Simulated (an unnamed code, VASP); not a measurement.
**Si2Ge in VASP and in the unnamed code**

Contents of INCAR:

```
SYSTEM = Si2Ge
PREC = Accurate
ENCUT = 500
EDIFF = 1E-7
ISMEAR = 0
SIGMA = 0.2
LREAL = .False.
LASPH = .True.
NELM = 120
ALGO = Normal
ISIF = 3
LWAVE = .False.
LCHARG = .False.
GGA = PE
IBRION = 2
NSW = 36
EDIFFG = -0.08
GGA_COMPAT = .False.
NELMIN = 4
```

The input KPOINTS:

```
regular mesh
0
Gamma
  3 3 5
  0 0 0
```

File POSCAR:

```
Si2Ge
1.0
    5.0140881800      0.0000000000      0.0000000000
    0.0000000000      5.0140881800      0.0000000000
    0.0000000000      0.0000000000      3.1990874200
Si Ge
4 2
Direct
    0.3059000100      0.3059000100      0.0000000000
    0.1940999900      0.8059000100      0.5000000000
    0.6940999900      0.6940999900      0.0000000000
    0.8059000100      0.1940999900      0.5000000000
    0.0000000000      0.0000000000      0.0000000000
    0.5000000000      0.5000000000      0.5000000000
```

Input for the unnamed code:

```yaml
crystal:
  lattice:
    - [5.01408818, 0.0, 0.0]
    - [0.0, 5.01408818, 0.0]
    - [0.0, 0.0, 3.19908742]
  atoms:
    - { symbol: Si, position: [0.30590001, 0.30590001, 0.0] }
    - { symbol: Si, position: [0.19409999, 0.80590001, 0.5] }
    - { symbol: Si, position: [0.69409999, 0.69409999, 0.0] }
    - { symbol: Si, position: [0.80590001, 0.19409999, 0.5] }
    - { symbol: Ge, position: [0.0, 0.0, 0.0] }
    - { symbol: Ge, position: [0.5, 0.5, 0.5] }
basis:
  ecutwfc: 420
kpoints:
  mp_grid: { grid: [3, 3, 5] }
hamiltonian:
  xc: pbe
scf:
  occupations: { method: gaussian, width: 0.2 }
  lower_state_search: "off"
output:
  forces: true
  stress: true
  eigenvalues: true
relax:
  adjacent_minimum: "off"
  f_tol: 0.08
  max_steps: 16
  cell: { stress_tol: 0.8 }
```

Alike in both runs: task relaxation of cell and atoms; functional PBE; k mesh 3 × 3 × 5; occupations gaussian, width 0.2 eV; no spin polarisation.

```csv
,VASP,unnamed code
version,VASP 6.6.1,unnamed code
potentials or method,"VASP PAW PBE potentials, release 64 (Si, Ge_d)","scalar-relativistic, plane waves, PAW"
plane-wave cutoff (eV),500,420
valence electrons in the cell,44,44
```

VASP gave:

```
gap on the k mesh at the Fermi level, each at its own relaxed structure (eV)  : none
relaxed volume (Å³/atom)                                                      : 21.46
relaxed length of the cell vector where the two differ most in proportion (Å) : 3.912
```

Task: Which values does the unnamed code return?

Result: gap on the k mesh at the Fermi level, each at its own relaxed structure (eV): none; relaxed volume (Å³/atom): 21.59; relaxed length of the cell vector where the two differ most in proportion (Å): 3.938.

A gap of «none» marks a metal or a gap that the smearing closes.

The k mesh is coarse, so the values compare programs but aren't converged. Noted on VASP's run: the volume moved by over 15 %; the highest band is partly filled, so the run has too few bands.

How long it took:

|  | VASP | unnamed code |
| --- | --- | --- |
| wall time | not given | 33 s |
| run on | 1 core | 1 thread |
| processor | Intel Xeon 8481C | Intel Xeon at 2.3 GHz |
| launch command | `mpirun -np 1 vasp_std > vasp.out` | `dft run input.yaml --threads 1 --pin off --max-ram 2304MiB --backend cpu --events-out ev --progress --plain --runs-dir out` |

Each run was timed once on a host shared with other jobs, which can slow it. The unnamed code's time covers its whole relaxation, of 10 steps. The unnamed code was a development build.
